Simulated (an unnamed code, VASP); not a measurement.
**SiAs3: VASP beside the unnamed code**

INCAR

```
SYSTEM = SiAs3
ALGO     = Fast           ! electronic algorithm
EDIFF    = 1E-6           ! SCF threshold, eV
ENCUT    = 520            ! plane-wave cutoff, eV
GGA      = PE             ! functional
ISIF     = 2              ! what is computed and relaxed
ISMEAR   = 0              ! smearing method
LASPH    = .TRUE.         ! aspherical terms in the spheres
LCHARG   = .TRUE.         ! write CHGCAR
LELF     = .TRUE.         ! ELF
LREAL    = .FALSE.        ! projectors in reciprocal space
LVHAR    = .TRUE.       
LWAVE    = .FALSE.        ! write WAVECAR
NBANDS   = 18             ! bands
NELM     = 60             ! most SCF steps
PREC     = Accurate       ! precision mode
SIGMA    = 0.1            ! smearing width, eV
```

The input KPOINTS:

```
k-points
0
G
  4 4 4
  0 0 0
```

The input POSCAR:

```
SiAs3
1.0
    4.2272318873      0.0000000000      0.0000000000
    0.0000000000      4.2272318873      0.0000000000
    0.0000000000      0.0000000000      4.2272318873
Si As
1 3
Direct
    0.0000000000      0.0000000000      0.0000000000
    0.0000000000      0.5000000000      0.5000000000
    0.5000000000      0.0000000000      0.5000000000
    0.5000000000      0.5000000000      0.0000000000
```

Input for the unnamed code:

```yaml
crystal:
  lattice:
    - [4.2272318873, 0.0, 0.0]
    - [0.0, 4.2272318873, 0.0]
    - [0.0, 0.0, 4.2272318873]
  atoms:
    - { symbol: Si, position: [0.0, 0.0, 0.0] }
    - { symbol: As, position: [0.0, 0.5, 0.5] }
    - { symbol: As, position: [0.5, 0.0, 0.5] }
    - { symbol: As, position: [0.5, 0.5, 0.0] }
basis:
  ecutwfc: 420
kpoints:
  mp_grid: { grid: [4, 4, 4] }
hamiltonian:
  xc: pbe
scf:
  occupations: { method: gaussian, width: 0.1 }
  lower_state_search: "off"
output:
  forces: true
  stress: true
  eigenvalues: true
```

Alike in both runs: task single point; functional PBE; k mesh 4 × 4 × 4; occupations gaussian, width 0.1 eV; no spin polarisation.

|  | VASP | unnamed code |
| --- | --- | --- |
| version | VASP 6.6.1 | unnamed code |
| potentials or method | VASP PAW PBE potentials, release 64 (Si, As) | scalar-relativistic, plane waves, PAW |
| plane-wave cutoff (eV) | 520 | 420 |
| valence electrons in the cell | 19 | 49 |

The unnamed code gave:

* gap on the k mesh at the Fermi level (eV): none
* pressure (GPa): -1.5

Problem. Estimate VASP's values.

Solution. gap on the k mesh at the Fermi level (eV): none; pressure (GPa): -1.4.

A gap of «none» marks a metal or a gap that the smearing closes. With one functional, cell and mesh, what is left measures potentials, basis and numerics. VASP's potentials hold 19 valence electrons a cell and the unnamed code's 49, so a difference there can come from the potentials and not from the codes.

The k mesh is coarse, so the values compare programs but aren't converged.

Time and hardware:

- unnamed code: 1.5 s of wall time on 1 thread of an Arm Neoverse V1, started by `dft run input.yaml --threads 1 --pin off --max-ram 2560MiB --backend cpu --events-out ev --progress --plain --runs-dir out`.

Each time is that of a single run on a host shared with other jobs, which can slow it. A run may also have computed things that aren't shown. The unnamed code was a development build. These times show the scale of the cost.
